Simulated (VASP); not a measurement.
**Rb: single point with PBE**

Crystal: Rb.

```xyz
1
Lattice="-2.8025 2.8025 2.8025 2.8025 -2.8025 2.8025 2.8025 2.8025 -2.8025" Properties=species:S:1:pos:R:3 pbc="T T T"
Rb    0.0000    0.0000    0.0000
```

| Item | Value |
| --- | --- |
| Program | VASP 6.6.1 |
| Task | single point |
| Functional | PBE |
| Potentials or basis | VASP PAW PBE potentials, release 64 (Rb_sv) |
| Cutoff | 500 eV |
| k mesh | 6 × 6 × 6 |
| Occupations | fermi-dirac, width 0.1 eV |
| Spin | no spin polarisation |
| Dipole correction | no |
| Further INCAR settings | ALGO = Normal; EDIFF = 1e-06; NBANDS = 10 |

| Item | Value |
| --- | --- |
| Pressure | 0.1 GPa |
| Band gap on the k mesh | zero (an odd number of electrons rules out a gap without spin polarisation) |

Levels at points of the mesh, in eV from the Fermi level:
```csv
k point,band 1,band 2,band 3,band 4,band 5,band 6,band 7,band 8,band 9
"(0.00, 0.00, 0.00)",-28.89,-12.93,-12.93,-12.93,-2.02,3.71,3.71,3.71,4.66
"(0.50, 0.00, 0.00)",-28.88,-13.03,-12.96,-12.93,0.23,0.80,2.59,4.32,5.25
"(0.50, 0.50, 0.50)",-28.88,-13.00,-13.00,-13.00,1.23,1.23,3.34,3.34,3.34
```

It used 14 s of CPU time on 1 thread of Intel Xeon 8481C (shared host).
